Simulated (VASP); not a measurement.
Set up this calculation in VASP 6.6.1, as the native input.

| Quantity | Value |
| --- | --- |
| Task | single point |
| Functional | PBEsol |
| Potentials or basis | VASP PAW PBE potentials, release 64 (Cm, Cl) |
| Cutoff | 520 eV |
| k mesh | 4 × 4 × 4 |
| Occupations | gaussian, width 0.05 eV |
| Spin | collinear spin |
| Starting moments | [6.77, 0.0, 0.0] μB |
| Dipole correction | no |
| Further INCAR settings | ALGO = Normal; EDIFF = 1e-07; NBANDS = 27 |

The structure of CmCl2 lies in POSCAR:

```
CmCl2
1.0
    0.0000000000      3.3250073426      3.3250073426
    3.3250073426      0.0000000000      3.3250073426
    3.3250073426      3.3250073426      0.0000000000
Cm Cl
1 2
Direct
    0.0000000000      0.0000000000      0.0000000000
    0.2500000000      0.2500000000      0.2500000000
    0.7500000000      0.7500000000      0.7500000000
```

The input as run:

INCAR

```
SYSTEM = CmCl2
ALGO = Normal
EDIFF = 1E-7
ENCUT = 520
GGA = PS
ISIF = 2
ISMEAR = 0
ISPIN = 2
LASPH = .True.
LCHARG = .True.
LELF = .True.
LMAXMIX = 6
LORBIT = 11
LREAL = .False.
LVHAR = .True.
LWAVE = .False.
MAGMOM = 6.77 0 0
NBANDS = 27
NELM = 150
PREC = Accurate
SIGMA = 0.05
```

KPOINTS

```
k-points
0
Gamma
  4 4 4
  0 0 0
```

Potentials or basis: VASP PAW PBE potentials, release 64 (Cm, Cl).

Launch:

```console
$ cat potpaw_PBE.64/Cm/POTCAR potpaw_PBE.64/Cl/POTCAR > POTCAR
$ mpirun -np 1 vasp_std > vasp.out
```

Results of the run:

```yaml
Pressure: -0.6 GPa
Net_moment: 6.38 μB per cell
Site_moments: Cm +6.25; Cl -0.01 μB
Valence_electrons_inside_the_program's_atomic_spheres: Cm 16.29; Cl 5.11
```

Caveat: the k points lie up to 0.41 Å⁻¹ apart; the magnetic or orbital state may not be the lowest; the PAW data sets were made with another functional, which shifts forces and pressure a little.

Run time: 100 s on 1 thread of Intel(R) Xeon(R) Platinum 8488C (Sapphire Rapids), with other jobs on the host, peak memory 0.26 GiB.
